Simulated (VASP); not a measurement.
# ZnO (P6_3mc) in VASP: single point with PBE

Aim: the single point of ZnO with PBE.

All numbers are computed with VASP 6.6.1; they aren't measurements. Logs are shortened: lines on timing, memory, paths and dates and some standing lists are left out, and cuts for length are marked.

## 1. The cell of the first run

The structure is hexagonal, space group P6_3mc (No. 186). The conventional cell has a = 3.250 Å, b = 3.250 Å, c = 5.207 Å, α = 90.00°, β = 90.00°, γ = 120.00°. Within 2.6 Å of Zn (site symmetry 3m) lie 4 O at 1.98 Å. Within 2.6 Å of O (site symmetry 3m) lie 4 Zn at 1.98 Å.

## 2. Single point, PBE

Contents of INCAR:

```
ALGO     = Normal         # electronic algorithm
EDIFF    = 1E-6           # SCF threshold, eV
ENCUT    = 1340           # plane-wave cutoff, eV
GGA      = PE             # functional
GGA_COMPAT= F            
ISIF     = 2              # what is computed and relaxed
ISMEAR   = 0              # smearing method
LASPH    = T              # aspherical terms in the spheres
LCHARG   = F              # write CHGCAR
LREAL    = F              # projectors in reciprocal space
LWAVE    = F              # write WAVECAR
NBANDS   = 26             # bands
NELM     = 120            # most SCF steps
PREC     = Accurate       # precision mode
SIGMA    = 0.05           # smearing width, eV
```

Contents of KPOINTS:

```
k-points
0
Gamma
  8 8 5
```

Contents of POSCAR:

```
ZnO
1.0
    3.2499999987      0.0000000000      0.0000000000
   -1.6249999993      2.8145825611      0.0000000000
    0.0000000000      0.0000000000      5.2070000000
Zn O
2 2
Direct
    0.3333333333      0.6666666667      0.0004777370
    0.6666666667      0.3333333333      0.5004777370
    0.3333333333      0.6666666667      0.3815222630
    0.6666666667      0.3333333333      0.8815222630
```

Potentials or basis: VASP PAW PBE potentials, release 64 (Zn, O_h).

Launch:

```console
cat potpaw_PBE.64/Zn/POTCAR potpaw_PBE.64/O_h/POTCAR > POTCAR
mpirun -np 1 vasp_std > vasp.out
```

OUTCAR:

```text
EDIFF = 1E-6
   ENCUT = 1340
   GGA = PE
   ISIF = 2
   ISMEAR = 0
   LASPH = T
   LREAL = F
   NELM = 120
   PREC = Accurate

 ion  position               nearest neighbor table
   1  0.333  0.667  0.000-   4 1.98   4 1.98   4 1.98   3 1.98
   2  0.667  0.333  0.500-   3 1.98   3 1.98   3 1.98   4 1.98
   3  0.333  0.667  0.382-   2 1.98   2 1.98   2 1.98   1 1.98
   4  0.667  0.333  0.882-   1 1.98   1 1.98   1 1.98   2 1.98

  LATTYP: Found a hexagonal cell.
 ALAT       =     3.2499999987
 C/A-ratio  =     1.6021538468

  Lattice vectors:

 A1 = (   3.2499999987,   0.0000000000,   0.0000000000)
 A2 = (  -1.6249999993,   2.8145825611,   0.0000000000)
 A3 = (   0.0000000000,   0.0000000000,   5.2070000000)

Analysis of symmetry for initial positions (statically):
=====================================================================
 Subroutine PRICEL returns:
 Original cell was already a primitive cell.

 Routine SETGRP: Setting up the symmetry group for a
 hexagonal supercell.

 Subroutine GETGRP returns: Found 12 space group operations
 (whereof  6 operations were pure point group operations)
 out of a pool of 24 trial point group operations.

The static configuration has the point symmetry C_3v.
 The point group associated with its full space group is C_6v.

Analysis of symmetry for dynamics (positions and initial velocities):
=====================================================================
 Subroutine PRICEL returns:
 Original cell was already a primitive cell.

 Routine SETGRP: Setting up the symmetry group for a
 hexagonal supercell.

 Subroutine GETGRP returns: Found 12 space group operations
 (whereof  6 operations were pure point group operations)
 out of a pool of 24 trial point group operations.

The dynamic configuration has the point symmetry C_3v.
 The point group associated with its full space group is C_6v.

 Subroutine INISYM returns: Found 12 space group operations
 (whereof  6 operations are pure point group operations),
 and found     1 'primitive' translations

----------------------------------------------------------------------------------------

                                     Primitive cell

  volume of cell :      47.6305

  direct lattice vectors                    reciprocal lattice vectors
     3.249999999  0.000000000  0.000000000     0.307692308  0.177646237  0.000000000
    -1.624999999  2.814582561  0.000000000     0.000000000  0.355292473  0.000000000
     0.000000000  0.000000000  5.207000000     0.000000000  0.000000000  0.192049165

  length of vectors
     3.249999999  3.249999999  5.207000000     0.355292473  0.355292473  0.192049165

  position of ions in fractional coordinates (direct lattice)
     0.333333333  0.666666667  0.000477737
     0.666666667  0.333333333  0.500477737
     0.333333333  0.666666667  0.381522263
     0.666666667  0.333333333  0.881522263

  ion indices of the primitive-cell ions
   primitive index   ion index
                 1           1
                 2           2
                 3           3
                 4           4

----------------------------------------------------------------------------------------

 KPOINTS: k-points

Automatic generation of k-mesh.
 Grid dimensions read from file:
 generate k-points for:    8    8    5

 Generating k-lattice:

  Cartesian coordinates                     Fractional coordinates (reciprocal lattice)
     0.038461538  0.022205780  0.000000000     0.125000000  0.000000000  0.000000000
     0.000000000  0.044411559  0.000000000     0.000000000  0.125000000  0.000000000
     0.000000000  0.000000000  0.038409833     0.000000000  0.000000000  0.200000000

  Length of vectors
     0.044411559  0.044411559  0.038409833

  Shift w.r.t. Gamma in fractional coordinates (k-lattice)
     0.000000000  0.000000000  0.000000000

 Subroutine IBZKPT returns following result:
 ===========================================

 Found     30 irreducible k-points:

 Following reciprocal coordinates:
            Coordinates               Weight
  0.000000  0.000000  0.000000      1.000000
  0.125000 -0.000000  0.000000      6.000000
  0.250000 -0.000000  0.000000      6.000000
  0.375000  0.000000  0.000000      6.000000
  0.500000 -0.000000  0.000000      3.000000
  0.125000  0.125000  0.000000      6.000000
[... 16 lines left out ...]
  0.250000 -0.000000  0.400000     12.000000
  0.375000  0.000000  0.400000     12.000000
 [... further k-points ...]
   k-points           NKPTS =     30   k-points in BZ     NKDIM =     30   number of bands    NBANDS=     26
   number of dos      NEDOS =    301   number of ions     NIONS =      4
   total plane-waves  NPLWV = 102400
   dimension x,y,z NGX =    40 NGY =   40 NGZ =   64
   dimension x,y,z NGXF=    80 NGYF=   80 NGZF=  128
   ions per type =               2   2
   NGX,Y,Z   is equivalent  to a cutoff of  20.46, 20.46, 20.43 a.u.
   NGXF,Y,Z  is equivalent  to a cutoff of  40.92, 40.92, 40.87 a.u.
 SYSTEM =  unknown system
   PREC   = accura    normal or accurate (medium, high low for compatibility)
   ISTART =      0    job   : 0-new  1-cont  2-samecut
   ICHARG =      2    charge: 1-file 2-atom 10-const
   ISPIN  =      1    spin polarized calculation?
   LNONCOLLINEAR =      F non collinear calculations
   LSORBIT =      F    spin-orbit coupling
   LASPH  =      T    aspherical Exc in radial PAW
   ENCUT  = 1340.0 eV  98.49 Ry    9.92 a.u.   9.70  9.70 15.54*2*pi/ulx,y,z
   NELM   =    120;   NELMIN=  2; NELMDL= -5     # of ELM steps
   EDIFF  = 0.1E-05   stopping-criterion for ELM
   LREAL  =      F    real-space projection
   EDIFFG = 0.1E-04   stopping-criterion for IOM
   NSW    =      0    number of steps for IOM
   IBRION =     -1    ionic relax: 0-MD 1-quasi-New 2-CG
   NFREE  =      0    steps in history (QN), initial steepest desc. (CG)
   ISIF   =      2    stress and relaxation
   ISYM   =      2    0-nonsym 1-usesym 2-fastsym
   POTIM  = 0.5000    time-step for ionic-motion
   TEBEG  =    0.0;   TEEND  =   0.0 temperature during run
   PSTRESS=    0.0 pullay stress
   NELECT =      36.0000    total number of electrons
   NUPDOWN=      -1.0000    fix difference up-down
   EMIN   =  10.00;   EMAX   =-10.00  energy-range for DOS
   EFERMI =   0.00;   METHOD = LEGACY
   ISMEAR =     0;   SIGMA  =   0.05  broadening in eV -4-tet -1-fermi 0-gaus
   EFERMI_NEDOS =   21; number of points for ismear=-14 and -15
   IALGO  =     38    algorithm
   IMIX   =      4    mixing-type and parameters
     AMIX     =   0.40;   BMIX     =  1.00
     AMIX_MAG =   1.60;   BMIX_MAG =  1.00
  volume/ion in A,a.u.               =      11.91        80.36
  Fermi-wavevector in a.u.,A,eV,Ry     =   1.491239  2.818034 30.256565  2.223795
  Thomas-Fermi vector in A             =   2.603920
   LORBIT       =      0    0 simple, 1 ext, 2 COOP (PROOUT), +10 PAW based schemes
   GGA     = PE    functional components
   LHFCALC =     F    Hartree Fock is set to
   AEXX    =    0.0000 exact exchange contribution
   IVDW    =     0    specifies the selected vdW correction
   LEPSILON=     F    determine dielectric tensor
   LRPA    =     F    only Hartree local field effects (RPA)
 non-spin polarized calculation
 Gauss-broadening in eV      SIGMA  =   0.05
  energy-cutoff  :     1340.00
  volume of cell :       47.63
 maximum number of plane-waves:      5335
 NGX is ok and might be reduce to    40

 number of electron      36.0000002 magnetization

 Free energy of the ion-electron system (eV)
  ---------------------------------------------------
  ext. energy  EPLUGINS =         0.00000000
  ---------------------------------------------------
  free energy    TOTEN  =       -17.83896869 eV

  energy without entropy =      -17.83896869  energy(sigma->0) =      -17.83896869

 E-fermi :   1.7610     XC(G=0): -10.9106

 val. band max:        1.5187070697   @ k =   0.0000   0.0000   0.0000
 cond. band min:       2.3088185203   @ k =   0.0000   0.0000   0.0000
 fundamental gap:      0.7901114507
 Fermi energy:         1.7610095273

 k-point     1 :       0.0000    0.0000    0.0000
  band No.  band energies     occupation
      1     -16.5646      2.00000
      2     -15.8365      2.00000
      3      -4.1773      2.00000
      4      -4.1773      2.00000
      5      -4.1066      2.00000
      6      -4.0914      2.00000
[... 18 lines left out ...]
     25      15.6338      0.00000
     26      15.6338      0.00000

 k-point     2 :       0.1250   -0.0000    0.0000
  band No.  band energies     occupation
      1     -16.4803      2.00000
      2     -15.8000      2.00000
      3      -4.2709      2.00000
      4      -4.1277      2.00000
      5      -4.0625      2.00000
      6      -4.0140      2.00000
[... 18 lines left out ...]
     25      15.7673      0.00000
     26      15.8077      0.00000

 k-point     3 :       0.2500   -0.0000    0.0000
  band No.  band energies     occupation
      1     -16.2629      2.00000
      2     -15.7188      2.00000
      3      -4.4317      2.00000
      4      -4.0862      2.00000
      5      -4.0191      2.00000
      6      -3.8889      2.00000
[... 18 lines left out ...]
     25      14.8635      0.00000
     26      15.7123      0.00000

 k-point     4 :       0.3750    0.0000    0.0000
  band No.  band energies     occupation
      1     -16.0117      2.00000
      2     -15.6607      2.00000
      3      -4.4722      2.00000
      4      -4.1472      2.00000
      5      -3.9365      2.00000
      6      -3.6844      2.00000
[... 18 lines left out ...]
     25      14.8873      0.00000
     26      15.6309      0.00000

 k-point     5 :       0.5000   -0.0000    0.0000
  band No.  band energies     occupation
      1     -15.8823      2.00000
      2     -15.6587      2.00000
      3      -4.4010      2.00000
      4      -4.2109      2.00000
      5      -3.9119      2.00000
      6      -3.5417      2.00000
[... 18 lines left out ...]
     25      14.7492      0.00000
     26      15.7401      0.00000

 k-point     6 :       0.1250    0.1250    0.0000
  band No.  band energies     occupation
      1     -16.3292      2.00000
      2     -15.7412      2.00000
      3      -4.3519      2.00000
      4      -4.1372      2.00000
      5      -3.9933      2.00000
      6      -3.9824      2.00000
[... 427 lines left out ...]
 k-point    21 :       0.0000    0.0000    0.4000
  band No.  band energies     occupation
      1     -16.3219      2.00000
      2     -16.0970      2.00000
      3      -4.3783      2.00000
      4      -4.3251      2.00000
      5      -4.1353      2.00000
      6      -4.1353      2.00000
[... 18 lines left out ...]
     25      14.8584      0.00000
     26      14.8584      0.00000

 k-point    22 :       0.1250   -0.0000    0.4000
  band No.  band energies     occupation
      1     -16.2517      2.00000
      2     -16.0414      2.00000
      3      -4.4163      2.00000
      4      -4.3977      2.00000
      5      -4.0783      2.00000
      6      -4.0733      2.00000
[... 18 lines left out ...]
     25      14.6467      0.00000
     26      14.9903      0.00000

 k-point    23 :       0.2500   -0.0000    0.4000
  band No.  band energies     occupation
      1     -16.0754      2.00000
      2     -15.9070      2.00000
      3      -4.5381      2.00000
      4      -4.4737      2.00000
      5      -3.9409      2.00000
      6      -3.9326      2.00000
[... 18 lines left out ...]
     25      14.9430      0.00000
     26      15.1833      0.00000

 k-point    24 :       0.3750    0.0000    0.4000
  band No.  band energies     occupation
      1     -15.8848      2.00000
      2     -15.7759      2.00000
      3      -4.5946      2.00000
      4      -4.5229      2.00000
      5      -3.8109      2.00000
      6      -3.7478      2.00000
[... 18 lines left out ...]
     25      15.0754      0.00000
     26      15.3086      0.00000

 [... further k-points ...]

------------------------ aborting loop because EDIFF is reached ----------------------------------------

  FORCE on cell =-STRESS in cart. coord.  units (eV):
  Direction    XX          YY          ZZ          XY          YZ          ZX
  --------------------------------------------------------------------------------------
  -------------------------------------------------------------------------------------
  Total        1.6191623      1.6191623      1.8229286      0.0000000      0.0000000     -0.0000000
  in kB       54.4648167     54.4648167     61.3190332      0.0000000      0.0000000     -0.0000000
  external PRESSURE =      56.7495556 kB  Pullay stress =       0.0000000 kB

 VOLUME and BASIS-vectors are now :
 -----------------------------------------------------------------------------
  energy-cutoff  :     1340.00
  volume of cell :       47.63
      direct lattice vectors                 reciprocal lattice vectors
     3.249999999  0.000000000  0.000000000     0.307692308  0.177646237  0.000000000
    -1.624999999  2.814582561  0.000000000     0.000000000  0.355292473  0.000000000
     0.000000000  0.000000000  5.207000000     0.000000000  0.000000000  0.192049165

 POSITION                                       TOTAL-FORCE (eV/Angst)
 -----------------------------------------------------------------------------------
     -0.00000      1.87639      0.00249         0.000000      0.000000      0.000323
      1.62500      0.93819      2.60599         0.000000      0.000000      0.000323
     -0.00000      1.87639      1.98659        -0.000000     -0.000000     -0.000323
      1.62500      0.93819      4.59009         0.000000      0.000000     -0.000323
 -----------------------------------------------------------------------------------
    total drift:                               -0.000000      0.000000      0.000207

  FREE ENERGIE OF THE ION-ELECTRON SYSTEM (eV)
  ---------------------------------------------------
  free  energy   TOTEN  =       -17.8389686917 eV

  energy  without entropy=      -17.8389686917  energy(sigma->0) =      -17.83896869
```

Wall time 86 s (1 thread of AMD EPYC 9R45 (Zen 5), shared host); peak memory 0.35 GiB.

What came out:

| Quantity | Value |
| --- | --- |
| Free energy | -17.8390 eV |
| Pressure | 5.7 GPa |
| Band gap on the k mesh | 0.79 eV |

Caveat: the cell stands under pressure; semilocal functionals underestimate gaps, and a narrow one can read as zero.
